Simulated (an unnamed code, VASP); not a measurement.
**One calculation of BeH, two programs**

INCAR

```
PREC = Accurate
ENCUT = 600
EDIFF = 1E-6
ISMEAR = -1
SIGMA = 0.1
LREAL = F
LASPH = T
NELM = 120
ALGO = Normal
ISIF = 2
LWAVE = F
LCHARG = F
GGA = PS
NBANDS = 8
GGA_COMPAT = F
```

The input KPOINTS:

```
regular mesh
0
Gamma
  15 15 15
```

The input POSCAR:

```
BeH
1.0
    0.0000000000      1.8827640000      1.8827640000
    1.8827640000      0.0000000000      1.8827640000
    1.8827640000      1.8827640000      0.0000000000
Be H
1 1
Direct
    0.0000000000      0.0000000000      0.0000000000
    0.5000000000      0.5000000000      0.5000000000
```

Input for the unnamed code:

```yaml
crystal:
  lattice:
    - [0.0, 1.882764, 1.882764]
    - [1.882764, 0.0, 1.882764]
    - [1.882764, 1.882764, 0.0]
  atoms:
    - { symbol: Be, position: [0.0, 0.0, 0.0] }
    - { symbol: H, position: [0.5, 0.5, 0.5] }
  symmetry: { tolerance: 0.0003 }
kpoints:
  mp_grid: { grid: [15, 15, 15], shift: [0, 0, 0] }
  band_path:
    path:
      - [0.0, 0.0, 0.0]
      - [0.5, 0.0, 0.5]
      - [0.625, 0.25, 0.625]
      - [0.375, 0.375, 0.75]
      - [0.0, 0.0, 0.0]
      - [0.5, 0.5, 0.5]
      - [0.5, 0.25, 0.75]
      - [0.5, 0.0, 0.5]
    npoints: 8
magnetization:
  spin_polarized: false
scf:
  occupations: { method: fermi_dirac }
  lower_state_search: "off"
  max_iter: 200
hamiltonian:
  pseudopotentials: { kind: paw }
  xc: pbesol
basis:
  ecutwfc: 420
  fft_grid_basis: typed
output:
  forces: true
  stress: true
  eigenvalues: true
  bader: true
  populations: true
  elf: true
  write_potential: true
  volumetric_format: npy
  dos:
    e_range: [-12, 8]
    de: 0.05
    projected: { site_lists: { Be: [Be], H: [H] } }
checkpoint:
  read: saved_state
```

Alike in both runs: task single point; functional PBEsol; k mesh 15 × 15 × 15; no spin polarisation.

|  | VASP | unnamed code |
| --- | --- | --- |
| version | VASP 6.6.1 | unnamed code |
| potentials or method | VASP PAW PBE potentials, release 64 (Be, H), cutoff 600 eV | PAW plane waves |
| occupations | fermi-dirac, width 0.1 eV | fermi-dirac |
| valence electrons in the cell | 3 | 3 |

|  | VASP | unnamed code | unnamed code less VASP |
| --- | --- | --- | --- |
| pressure (GPa) | -13.9 | -14.0 | -0.12 |

VASP's potentials were made for PBE, not for PBEsol.
